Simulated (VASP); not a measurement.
# YTaSe3 (P6_3/mmc) in VASP: further runs, part 2 of 2

VASP 6.6.1. The steps go on from the part before.

### 4 Relaxation of cell and atoms, PBE

This run uses another cell than the first one, of 29.77 Å³/atom.

Contents of INCAR:

```
ALGO     = Normal         # electronic algorithm
EDIFF    = 1E-6           # SCF threshold, eV
EDIFFG   = -0.04          # ionic threshold
ENCUT    = 600            # plane-wave cutoff, eV
GGA      = PE             # functional
IBRION   = 2              # ionic algorithm
ISIF     = 3              # what is computed and relaxed
ISMEAR   = 0              # smearing method
LASPH    = True           # aspherical terms in the spheres
LCHARG   = False          # write CHGCAR
LREAL    = False          # projectors in reciprocal space
LWAVE    = False          # write WAVECAR
NELM     = 80             # most SCF steps
NSW      = 90             # ionic steps
PREC     = Accurate       # precision mode
SIGMA    = 0.1            # smearing width, eV
```

Contents of KPOINTS:

```
k-points
0
Gamma
  3 3 4
```

Contents of POSCAR:

```
YTaSe3
1.0
    7.4245050000      0.0000000000      0.0000000000
   -3.7122525000      6.4298099400      0.0000000000
    0.0000000000      0.0000000000      6.2365842000
Y Ta Se
2 2 6
Direct
    0.3333333300      0.6666666700      0.7500000000
    0.6666666700      0.3333333300      0.2500000000
    0.0000000000      0.0000000000      0.0000000000
    0.0000000000      0.0000000000      0.5000000000
    0.8333333300      0.6666666700      0.7500000000
    0.3333333300      0.1666666700      0.7500000000
    0.8333333300      0.1666666700      0.7500000000
    0.1666666700      0.3333333300      0.2500000000
    0.6666666700      0.8333333300      0.2500000000
    0.1666666700      0.8333333300      0.2500000000
```

Potentials or basis: VASP PAW PBE potentials, release 64 (Y_sv, Ta_pv, Se).

Command:

```
cat potpaw_PBE.64/Y_sv/POTCAR potpaw_PBE.64/Ta_pv/POTCAR potpaw_PBE.64/Se/POTCAR > POTCAR
mpirun -np 1 vasp_std > vasp.out
```

OUTCAR:

```text
EDIFF = 1E-6
   EDIFFG = -0.04
   ENCUT = 600
   GGA = PE
   IBRION = 2
   ISIF = 3
   ISMEAR = 0
   LASPH = True
   LREAL = False
   NELM = 80
   NSW = 90
   PREC = Accurate

 ion  position               nearest neighbor table
   1  0.333  0.667  0.750-
   2  0.667  0.333  0.250-
   3  0.000  0.000  0.000-   5 2.65   8 2.65   6 2.65   9 2.65   7 2.65  10 2.65   4 3.12   4 3.12

   4  0.000  0.000  0.500-   5 2.65   8 2.65   6 2.65   9 2.65   7 2.65  10 2.65   3 3.12   3 3.12

   5  0.833  0.667  0.750-   3 2.65   4 2.65
   6  0.333  0.167  0.750-   3 2.65   4 2.65
   7  0.833  0.167  0.750-   3 2.65   4 2.65
   8  0.167  0.333  0.250-   3 2.65   4 2.65
   9  0.667  0.833  0.250-   3 2.65   4 2.65
  10  0.167  0.833  0.250-   3 2.65   4 2.65

  LATTYP: Found a hexagonal cell.
 ALAT       =     7.4245050000
 C/A-ratio  =     0.8400000000

  Lattice vectors:

 A1 = (   7.4245050000,   0.0000000000,   0.0000000000)
 A2 = (  -3.7122525000,   6.4298099400,   0.0000000000)
 A3 = (   0.0000000000,   0.0000000000,   6.2365842000)

[... 404 lines left out ...]
 fundamental gap:      0.0553636336
 Fermi energy:         5.1317957954

 k-point     1 :       0.0000    0.0000    0.0000
  band No.  band energies     occupation
      1     -40.2133      2.00000
      2     -40.2128      2.00000
      3     -30.7607      2.00000
      4     -30.5405      2.00000
      5     -30.5405      2.00000
      6     -30.4108      2.00000
[... 579 lines left out ...]
--------------------------------------- Ionic step        9  -------------------------------------------

 number of electron      80.0000004 magnetization

 Free energy of the ion-electron system (eV)
  ---------------------------------------------------
  ext. energy  EPLUGINS =         0.00000000
  ---------------------------------------------------
  free energy    TOTEN  =       -65.66223455 eV

  energy without entropy =      -65.64916990  energy(sigma->0) =      -65.65570223

 E-fermi :   5.5805     XC(G=0): -10.2161

 val. band max:        5.5331106809   @ k =   0.0000   0.0000   0.2500
 cond. band min:       5.5894858647   @ k =   0.3333   0.3333   0.5000
 fundamental gap:      0.0563751838
 Fermi energy:         5.5804917652

 k-point     1 :       0.0000    0.0000    0.0000
  band No.  band energies     occupation
      1     -39.6443      2.00000
      2     -39.6436      2.00000
      3     -30.3305      2.00000
      4     -29.9893      2.00000
      5     -29.9893      2.00000
      6     -29.8273      2.00000
[... 485 lines left out ...]
  FREE ENERGIE OF THE ION-ELECTRON SYSTEM (eV)
  ---------------------------------------------------
  free  energy   TOTEN  =       -65.6622345503 eV

  energy  without entropy=      -65.6491699014  energy(sigma->0) =      -65.65570223

 reached required accuracy - stopping structural energy minimisation
```

CONTCAR:

```text
YTaSe3
   1.00000000000000
     7.0204186271294855    0.0000000000000000    0.0000000000000000
    -3.5102093135647428    6.0798608758600849   -0.0000000000000000
    -0.0000000000000000    0.0000000000000000    5.4464777354189220
  Y               Ta              Se
     2     2     6
Direct
     0.3333333300000021    0.6666666699999979    0.7500000000000000
     0.6666666699999979    0.3333333300000021    0.2500000000000000
     0.0000000000000000    0.0000000000000000    0.0000000000000000
     0.0000000000000000    0.0000000000000000    0.5000000000000000
     0.8151386604819213    0.6302773309638362    0.7500000000000000
     0.3697226690362130    0.1848613395180788    0.7500000000000000
     0.8151386604818721    0.1848613395180788    0.7500000000000000
     0.1848613395180788    0.3697226690361638    0.2500000000000000
     0.6302773309637870    0.8151386604819213    0.2500000000000000
     0.1848613395181279    0.8151386604819213    0.2500000000000000

  0.00000000E+00  0.00000000E+00  0.00000000E+00
  0.00000000E+00  0.00000000E+00  0.00000000E+00
  0.00000000E+00  0.00000000E+00  0.00000000E+00
  0.00000000E+00  0.00000000E+00  0.00000000E+00
  0.00000000E+00  0.00000000E+00  0.00000000E+00
  0.00000000E+00  0.00000000E+00  0.00000000E+00
  0.00000000E+00  0.00000000E+00  0.00000000E+00
  0.00000000E+00  0.00000000E+00  0.00000000E+00
  0.00000000E+00  0.00000000E+00  0.00000000E+00
  0.00000000E+00  0.00000000E+00  0.00000000E+00
```

Run time: 21 min. Hardware: 1 thread of Intel Xeon Platinum 8559C (Emerald Rapids), shared host; peak memory 0.54 GiB.

Results:

```yaml
Free_energy: -65.6622 eV
Relaxed_volume: 23.25 Å³/atom
Relaxed_cell: a = 7.020 Å, b = 7.020 Å, c = 5.446 Å, α = 90.00°, β = 90.00°, γ = 120.00°
Space_group_after_relaxing_to_0.1_Å: P6_3/mmc (No. 194)
Energy_gained_by_relaxing: 271.5 meV/atom
Ionic_steps: 9
Pressure_after_relaxing: 0.0 GPa
Largest_force_after_relaxing: 0.010 eV/Å
Band_gap_on_the_k_mesh: zero (bands 40 and 41 overlap by 1.17 eV)
```

Forces on the atoms (eV/Å):
```
Y    0.000  0.000  0.000
Y    0.000  0.000  0.000
Ta   0.000  0.000  0.000
Ta   0.000  0.000  0.000
Se   0.000  0.010  0.000
Se  -0.008 -0.005  0.000
Se   0.008 -0.005  0.000
Se   0.000 -0.010  0.000
Se   0.008  0.005  0.000
Se  -0.008  0.005  0.000
```

Stress tensor (GPa, compression positive):
```
-0.07  0.00  0.00
 0.00 -0.07  0.00
 0.00  0.00  0.22
```

The path:
```csv
step,energy change (eV),largest force (eV/Å),pressure (GPa),volume (Å³)
1,0.0000,0.4500,-7.29,297.72
2,-1.0203,3.0727,5.60,242.99
3,-1.1726,2.3159,1.25,255.60
4,-2.3656,1.4055,2.57,235.03
5,-2.5328,0.7319,4.75,223.73
6,-2.4337,0.8168,-4.91,244.78
7,-2.7117,0.0385,-0.06,232.66
8,-2.7118,0.0246,0.03,232.48
9,-2.7149,0.0096,0.02,232.47
```

Final structure:
```cif
data_structure
_symmetry_space_group_name_H-M 'P 1'
_symmetry_Int_Tables_number 1
_cell_length_a 7.0204
_cell_length_b 7.0204
_cell_length_c 5.4465
_cell_angle_alpha 90.000
_cell_angle_beta 90.000
_cell_angle_gamma 120.000
_cell_volume 232.47
loop_
_atom_site_label
_atom_site_type_symbol
_atom_site_fract_x
_atom_site_fract_y
_atom_site_fract_z
_atom_site_occupancy
Y1 Y 0.33333 0.66667 0.75000 1
Y2 Y 0.66667 0.33333 0.25000 1
Ta1 Ta 0.00000 0.00000 0.00000 1
Ta2 Ta 0.00000 0.00000 0.50000 1
Se1 Se 0.81514 0.63028 0.75000 1
Se2 Se 0.36972 0.18486 0.75000 1
Se3 Se 0.81514 0.18486 0.75000 1
Se4 Se 0.18486 0.36972 0.25000 1
Se5 Se 0.63028 0.81514 0.25000 1
Se6 Se 0.18486 0.81514 0.25000 1
```

Caveat: the volume moved by over 15 % at a fixed basis, so the end points are rough; spin-orbit coupling is left out, which moves the levels of the heavy elements.

### 5 Single point, PBE

Contents of INCAR:

```
PREC = Accurate
ENCUT = 520
EDIFF = 1E-6
ISMEAR = 0
SIGMA = 0.1
LREAL = F
LASPH = T
NELM = 80
ALGO = Normal
ISIF = 2
LWAVE = F
LCHARG = F
GGA = PE
NBANDS = 51
```

Contents of KPOINTS:

```
regular mesh
0
Gamma
  6 6 8
```

Contents of POSCAR:

```
YTaSe3
1.0
    7.0466173914      0.0000000000      0.0000000000
   -3.5233086957      6.1025496717      0.0000000000
    0.0000000000      0.0000000000      5.4049450095
Y Ta Se
2 2 6
Direct
    0.3333333333      0.6666666667      0.7500000000
    0.6666666667      0.3333333333      0.2500000000
    0.0000000000      0.0000000000      0.0000000000
    0.0000000000      0.0000000000      0.5000000000
    0.8150013250      0.6300026500      0.7500000000
    0.3699973500      0.1849986750      0.7500000000
    0.8150013250      0.1849986750      0.7500000000
    0.1849986750      0.3699973500      0.2500000000
    0.6300026500      0.8150013250      0.2500000000
    0.1849986750      0.8150013250      0.2500000000
```

Command:

```
cat potpaw_PBE.64/Y_sv/POTCAR potpaw_PBE.64/Ta_pv/POTCAR potpaw_PBE.64/Se/POTCAR > POTCAR
mpirun -np 1 vasp_std > vasp.out
```

Run time: 7.8 min. Hardware: 1 thread of Intel Xeon Platinum 8559C (Emerald Rapids), shared host; peak memory 0.58 GiB.

Results (log left out):

```yaml
Free_energy: -65.6306 eV
Pressure: 0.1 GPa
Largest_force: 0.024 eV/Å
Band_gap_on_the_k_mesh: zero (bands 40 and 41 overlap by 1.13 eV)
```

Forces in eV/Å, atoms in the order of the input:
```
Y    0.000  0.000  0.000
Y    0.000  0.000  0.000
Ta   0.000  0.000  0.000
Ta   0.000  0.000  0.000
Se   0.000 -0.024  0.000
Se   0.021  0.012  0.000
Se  -0.021  0.012  0.000
Se   0.000  0.024  0.000
Se  -0.021 -0.012  0.000
Se   0.021 -0.012  0.000
```

Levels at points of the mesh, in eV from the Fermi level:
| k point | band 36 | band 37 | band 38 | band 39 | band 40 | band 41 | band 42 | band 43 | band 44 | band 45 |
| --- | --- | --- | --- | --- | --- | --- | --- | --- | --- | --- |
| (0.00, 0.00, 0.00) | -2.27 | -1.28 | -1.28 | -1.28 | -1.28 | -0.45 | 0.17 | 0.21 | 0.50 | 0.50 |
| (0.50, 0.00, 0.00) | -2.42 | -1.94 | -1.82 | -1.71 | -0.47 | 0.50 | 0.55 | 0.72 | 0.86 | 0.88 |
| (0.00, 0.00, 0.50) | -1.49 | -1.49 | -1.49 | -0.42 | -0.42 | -0.02 | -0.02 | -0.02 | -0.02 | 0.52 |
| (0.50, 0.00, 0.50) | -2.85 | -1.37 | -1.37 | -0.17 | -0.17 | 0.53 | 0.53 | 0.68 | 0.68 | 0.78 |

Caveat: spin-orbit coupling is left out, which moves the levels of the heavy elements.

### 6 Overview

| task | cell | k mesh | cutoff (eV) | gap on the mesh (eV) | pressure (GPa) | largest force (eV/Å) |
| --- | --- | --- | --- | --- | --- | --- |
| single point | a = 7.012, b = 7.012, c = 5.456 Å, angles 90.0, 90.0, 120.0°, 10 atoms, atomic positions A | 3 × 3 × 4 | 520 | none | 0.1 | 0.03 |
| single point | a = 7.425, b = 7.425, c = 6.237 Å, angles 90.0, 90.0, 120.0°, 10 atoms, atomic positions B | 3 × 3 × 4 | 520 | none | -7.3 | 0.45 |
| relaxation of cell and atoms | relaxed from a = 7.425, b = 7.425, c = 6.237 Å, angles 90.0, 90.0, 120.0°, 10 atoms, atomic positions B | 3 × 3 × 4 | 600 | none | 0.0 | 0.01 |
| single point | a = 7.047, b = 7.047, c = 5.405 Å, angles 90.0, 90.0, 120.0°, 10 atoms, atomic positions C | 6 × 6 × 8 | 520 | none | 0.1 | 0.02 |

Alike in all rows: level PBE; potentials or basis VASP PAW PBE potentials, release 64 (Y_sv, Ta_pv, Se); no spin polarisation; smearing gaussian 0.1 eV.

Caveats: spin-orbit coupling is left out, which moves the levels of the heavy elements; the cell stands under tension (at least some runs); the volume moved by over 15 % at a fixed basis, so the end points are rough (at least some runs).

Total energies depend on the potentials used, so only differences within one code and one set of settings carry meaning.

The gap in the log of VASP goes by the Fermi energy; the results here count the filled bands.